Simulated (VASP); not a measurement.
# YbPb7Se8 (a cell with a defect) in VASP: single point with PBE+U

Aim: the single point of YbPb7Se8 (a cell with a defect) with PBE+U.

All numbers are computed with VASP 6.6.1; they aren't measurements. Logs are shortened: lines on timing, memory, paths and dates and some standing lists are left out, and cuts for length are marked.

## Step 1: The cell of the first run

The cell holds a defect, 16 atoms: a = 8.651 Å, b = 8.651 Å, c = 8.651 Å, α = 60.00°, β = 60.00°, γ = 60.00°.

## Step 2: Single point, PBE+U, collinear spin, zero start

File INCAR:

```
ALGO = Normal
EDIFF = 1E-6
ENCUT = 520
GGA = PE
ISIF = 2
ISMEAR = -1
ISPIN = 2
LASPH = T
LCHARG = T
LDAU = T
LDAUJ = 0 0 0
LDAUL = -1 -1 3
LDAUPRINT = 1
LDAUTYPE = 2
LDAUU = 0 0 3.7
LELF = T
LMAXMIX = 6
LORBIT = 11
LREAL = Auto
LVHAR = T
LWAVE = F
MAGMOM = 0 0 0 0 0 0 0 0 0 0 0 0 0 0 0 0
NBANDS = 103
NELM = 150
PREC = Accurate
SIGMA = 0.01
```

File KPOINTS:

```
k-points
0
Gamma
  2 2 2
```

File POSCAR:

```
YbPb7Se8
1.0
    0.0000000000      6.1170000000      6.1170000000
    6.1170000000      0.0000000000      6.1170000000
    6.1170000000      6.1170000000      0.0000000000
Se Pb Yb
8 7 1
Direct
    0.2500000000      0.2500000000      0.2500000000
    0.2500000000      0.2500000000      0.7500000000
    0.2500000000      0.7500000000      0.2500000000
    0.2500000000      0.7500000000      0.7500000000
    0.7500000000      0.2500000000      0.2500000000
    0.7500000000      0.2500000000      0.7500000000
    0.7500000000      0.7500000000      0.2500000000
    0.7500000000      0.7500000000      0.7500000000
    0.0000000000      0.0000000000      0.0000000000
    0.0000000000      0.0000000000      0.5000000000
    0.0000000000      0.5000000000      0.0000000000
    0.0000000000      0.5000000000      0.5000000000
    0.5000000000      0.0000000000      0.5000000000
    0.5000000000      0.5000000000      0.0000000000
    0.5000000000      0.5000000000      0.5000000000
    0.5000000000      0.0000000000      0.0000000000
```

Potentials or basis: VASP PAW PBE potentials, release 64 (Se, Pb_d, Yb).

On the command line:

```
cat potpaw_PBE.64/Se/POTCAR potpaw_PBE.64/Pb_d/POTCAR potpaw_PBE.64/Yb/POTCAR > POTCAR
mpirun -np 1 vasp_std > vasp.out
```

OUTCAR:

```text
EDIFF = 1E-6
   ENCUT = 520
   GGA = PE
   ISIF = 2
   ISMEAR = -1
   ISPIN = 2
   LASPH = T
   LORBIT = 11
   LREAL = Auto
   NELM = 150
   PREC = Accurate

 ion  position               nearest neighbor table
   1  0.250  0.250  0.250-  10 3.06  11 3.06  12 3.06  13 3.06  14 3.06  16 3.06
   2  0.250  0.250  0.750-   9 3.06  11 3.06  12 3.06  13 3.06  15 3.06  16 3.06
   3  0.250  0.750  0.250-   9 3.06  10 3.06  12 3.06  14 3.06  15 3.06  16 3.06
   4  0.250  0.750  0.750-   9 3.06  10 3.06  11 3.06  13 3.06  14 3.06  15 3.06
   5  0.750  0.250  0.250-   9 3.06  10 3.06  11 3.06  13 3.06  14 3.06  15 3.06
   6  0.750  0.250  0.750-   9 3.06  10 3.06  12 3.06  14 3.06  15 3.06  16 3.06
[... 8 lines left out ...]
  15  0.500  0.500  0.500-   2 3.06   3 3.06   4 3.06   5 3.06   6 3.06   7 3.06
  16  0.500  0.000  0.000-   1 3.06   2 3.06   3 3.06   6 3.06   7 3.06   8 3.06

  LATTYP: Found a face centered cubic cell.
 ALAT       =    12.2340000000

  Lattice vectors:

 A1 = (   0.0000000000,   6.1170000000,   6.1170000000)
 A2 = (   6.1170000000,   0.0000000000,   6.1170000000)
 A3 = (   6.1170000000,   6.1170000000,   0.0000000000)

Analysis of symmetry for initial positions (statically):
=====================================================================
 Subroutine PRICEL returns:
 Original cell was already a primitive cell.

 Routine SETGRP: Setting up the symmetry group for a
 face centered cubic supercell.

 Subroutine GETGRP returns: Found 48 space group operations
 (whereof  8 operations were pure point group operations)
 out of a pool of 48 trial point group operations.

The static configuration has the point symmetry D_2h.
 The point group associated with its full space group is O_h .

Analysis of symmetry for dynamics (positions and initial velocities):
=====================================================================
 Subroutine PRICEL returns:
 Original cell was already a primitive cell.

 Routine SETGRP: Setting up the symmetry group for a
 face centered cubic supercell.

 Subroutine GETGRP returns: Found 48 space group operations
 (whereof  8 operations were pure point group operations)
 out of a pool of 48 trial point group operations.

The dynamic configuration has the point symmetry D_2h.
 The point group associated with its full space group is O_h .

Analysis of structural, dynamic, and magnetic symmetry:
=====================================================================
 Subroutine PRICEL returns:
 Original cell was already a primitive cell.

[... 205 lines left out ...]

  energy without entropy =      -67.37366574  energy(sigma->0) =      -67.37366588

 E-fermi :   4.9177     XC(G=0):  -9.5311

 val. band max:        4.7730564427   @ k =   0.5000   0.0000   0.0000
 cond. band min:       5.0426198730   @ k =   0.0000   0.0000   0.0000
 fundamental gap:      0.2695634303
 Fermi energy:         4.9176625250

 spin component 1

 k-point     1 :       0.0000    0.0000    0.0000
  band No.  band energies     occupation
      1     -45.4693      1.00000
      2     -18.0041      1.00000
      3     -18.0041      1.00000
      4     -18.0041      1.00000
      5     -12.2583      1.00000
      6     -12.2583      1.00000
[... 289 lines left out ...]
     96       7.9362      0.00000
     97       8.0430      0.00000
 Fermi energy:         4.9176625250

 spin component 2

 k-point     1 :       0.0000    0.0000    0.0000
  band No.  band energies     occupation
      1     -45.4693      1.00000
      2     -18.0041      1.00000
      3     -18.0041      1.00000
      4     -18.0041      1.00000
      5     -12.2583      1.00000
      6     -12.2583      1.00000
[... 289 lines left out ...]
     96       7.9362      0.00000
     97       8.0430      0.00000
 [bands above 97 left out]

------------------------ aborting loop because EDIFF is reached ----------------------------------------

  FORCE on cell =-STRESS in cart. coord.  units (eV):
  Direction    XX          YY          ZZ          XY          YZ          ZX
  --------------------------------------------------------------------------------------
  -------------------------------------------------------------------------------------
  Total        6.6224211      6.6224211      6.6224211      0.0000000      0.0000000      0.0000000
  in kB       23.1783191     23.1783191     23.1783191      0.0000000      0.0000000      0.0000000
  external PRESSURE =      23.1783191 kB  Pullay stress =       0.0000000 kB

 VOLUME and BASIS-vectors are now :
 -----------------------------------------------------------------------------
  energy-cutoff  :      520.00
  volume of cell :      457.77
      direct lattice vectors                 reciprocal lattice vectors
     0.000000000  6.117000000  6.117000000    -0.081739415  0.081739415  0.081739415
     6.117000000  0.000000000  6.117000000     0.081739415 -0.081739415  0.081739415
     6.117000000  6.117000000  0.000000000     0.081739415  0.081739415 -0.081739415

 POSITION                                       TOTAL-FORCE (eV/Angst)
 -----------------------------------------------------------------------------------
      3.05850      3.05850      3.05850        -0.413756     -0.000000     -0.000000
      6.11700      6.11700      3.05850        -0.000000      0.413756     -0.000000
      6.11700      3.05850      6.11700        -0.000000     -0.000000      0.413756
      9.17550      6.11700      6.11700        -0.000000     -0.000000     -0.000000
      3.05850      6.11700      6.11700        -0.000000     -0.000000     -0.000000
      6.11700      9.17550      6.11700        -0.000000     -0.000000     -0.413756
[... 8 lines left out ...]
      6.11700      6.11700      6.11700        -0.000000     -0.000000     -0.000000
      0.00000      3.05850      3.05850        -0.000000     -0.000000     -0.000000
 -----------------------------------------------------------------------------------
    total drift:                                0.000000      0.000000      0.000000

  FREE ENERGIE OF THE ION-ELECTRON SYSTEM (eV)
  ---------------------------------------------------
  free  energy   TOTEN  =       -67.3736660159 eV

  energy  without entropy=      -67.3736657397  energy(sigma->0) =      -67.37366588

 total charge

# of ion       s       p       d       f       tot
--------------------------------------------------
    1        1.457   2.363   0.016   0.000   3.836
    2        1.457   2.363   0.016   0.000   3.836
    3        1.457   2.363   0.016   0.000   3.836
    4        1.467   2.336   0.017   0.000   3.820
    5        1.467   2.336   0.017   0.000   3.820
    6        1.457   2.363   0.016   0.000   3.836
[... 8 lines left out ...]
   15        1.481   0.532   9.842   0.000  11.855
   16        2.095   6.024   0.240  13.783  22.142
--------------------------------------------------
tot         24.152  28.570  69.268  13.783 135.772

 magnetization (x)

# of ion       s       p       d       f       tot
--------------------------------------------------
    1        0.000   0.000   0.000   0.000   0.000
    2        0.000   0.000   0.000   0.000   0.000
    3        0.000   0.000   0.000   0.000   0.000
    4        0.000   0.000   0.000   0.000   0.000
    5        0.000   0.000   0.000   0.000   0.000
    6        0.000   0.000   0.000   0.000   0.000
[... 8 lines left out ...]
   15        0.000  -0.000  -0.000   0.000   0.000
   16        0.000  -0.000  -0.000  -0.000  -0.000
--------------------------------------------------
tot          0.000   0.000  -0.000  -0.000   0.000
```

OSZICAR:

```text
N       E                     dE             d eps       ncg     rms          rms(c)
DAV:   1     0.203747651572E+04    0.20375E+04   -0.71145E+04  1915   0.575E+03
DAV:   2     0.401332941487E+03   -0.16361E+04   -0.15338E+04  1832   0.112E+03
DAV:   3     0.293426406735E+01   -0.39840E+03   -0.37326E+03  1681   0.336E+02
DAV:   4    -0.613074788315E+02   -0.64242E+02   -0.62921E+02  1656   0.107E+02
[... 13 lines left out ...]
DAV: 121    -0.673736544401E+02    0.39859E-04   -0.71875E-04  1331   0.246E-01    0.441E-01
DAV: 122    -0.673736530460E+02    0.13941E-05   -0.60256E-05  1713   0.442E-02    0.102E-01
DAV: 123    -0.673736661453E+02   -0.13099E-04   -0.32765E-05  1386   0.456E-02    0.442E-02
DAV: 124    -0.673736660159E+02    0.12945E-06   -0.35960E-06  1344   0.115E-02
   1 F= -.67373666E+02 E0= -.67373666E+02  d E =-.276230E-06  mag=    -0.0000
```

stdout:

```text
POSCAR found type information on POSCAR SePbYb
 POSCAR found :  3 types and      16 ions
 scaLAPACK will be used
 LDA part: xc-table for (Slater+PW92), standard interpolation
 POSCAR, INCAR and KPOINTS ok, starting setup
 FFT: planning ... GRIDC
 FFT: planning ... GRID_SOFT
 FFT: planning ... GRID
 WAVECAR not read
 entering main loop
```

It took 58 min on 1 thread of Intel Xeon 6975P-C (Granite Rapids), shared host; peak memory 0.91 GiB.

What came out:

| Quantity | Value |
| --- | --- |
| Free energy | -67.3737 eV |
| Pressure | 2.3 GPa |
| Largest force | 0.414 eV/Å |
| Band gap on the k mesh | 0.27 eV |
| Net moment | 0.00 μB per cell |
| Valence electrons inside the program's atomic spheres | Se 3.84, 3.82 (each value once); Pb 11.86, 11.84 (each value once); Yb 22.14 |

Forces on the atoms (eV/Å):
```
Se  -0.414  0.000  0.000
Se   0.000  0.414  0.000
Se   0.000  0.000  0.414
Se   0.000  0.000  0.000
Se   0.000  0.000  0.000
Se   0.000  0.000 -0.414
Se   0.000 -0.414  0.000
Se   0.414  0.000  0.000
Pb   0.000  0.000  0.000
Pb   0.000  0.000  0.000
Pb   0.000  0.000  0.000
Pb   0.000  0.000  0.000
Pb   0.000  0.000  0.000
Pb   0.000  0.000  0.000
Pb   0.000  0.000  0.000
Yb   0.000  0.000  0.000
```

Eigenvalues of the final occupation matrices:
| site | spin | trace | eigenvalues |
| --- | --- | --- | --- |
| site 16 f | 1 | 6.90 | 0.98 0.98 0.98 0.98 0.99 0.99 0.99 |
| site 16 f | 2 | 6.90 | 0.98 0.98 0.98 0.98 0.99 0.99 0.99 |

Caveat: the k points lie up to 0.44 Å⁻¹ apart; spin-orbit coupling is left out, which moves the levels of the heavy elements.
